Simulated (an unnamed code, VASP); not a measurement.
**Two plane-wave programs on Sc3Al**

```xyz
4
Lattice="4.3748 0.0000 0.0000 0.0000 4.3748 0.0000 0.0000 0.0000 4.3748" Properties=species:S:1:pos:R:3 pbc="T T T"
Sc    2.1874    0.0000    2.1874
Sc    0.0000    1.9874    2.1874
Sc    2.1874    2.3874    0.0000
Al    0.0000    0.0000    0.0000
```

Change from the starting cell: mode 4 (189.8 1/cm) frozen in, largest displacement -0.200 Å.

Alike in both runs: task single point; functional PBEsol; k mesh 12 × 12 × 12; occupations gaussian, width 0.15 eV; no spin polarisation.

```csv
,VASP,unnamed code
version,VASP 6.6.1,unnamed code
potentials or method,"VASP PAW PBE potentials, release 64 (Sc_sv, Al)","scalar-relativistic, plane waves, PAW"
plane-wave cutoff (eV),520,420
valence electrons in the cell,36,36
```

|  | VASP | unnamed code | unnamed code less VASP |
| --- | --- | --- | --- |
| gap on the k mesh at the Fermi level (eV) | none | none | - |
| pressure (GPa) | 0.6 | 0.6 | -0.07 |
| traceless stress, the component that is largest in VASP (GPa) | 0.09 | 0.09 | -0.005 |
| rms of the force components (eV/Å) | 0.491 | 0.490 | -0.0011 |

VASP's potentials were made for PBE, not for PBEsol. Atom by atom the forces differ by 0.001 eV/Å (rms over components). A gap of «none» marks a metal or a gap that the smearing closes.

Run times:

|  | VASP | unnamed code |
| --- | --- | --- |
| wall time | not given | 13 s |
| run on | 1 core | 2 threads |
| processor | Intel Xeon Platinum 8375C (Ice Lake) | Arm Neoverse V2 |
| launch command | `mpirun -np 1 vasp_std > vasp.out` | `dft run input.yaml --threads 2 --pin off --max-ram 5120MiB --backend cpu --events-out ev --progress --plain --runs-dir out` |

Each run was timed once on a shared host, so it is rough. A run may also have computed things that aren't shown. The unnamed code was a development build.
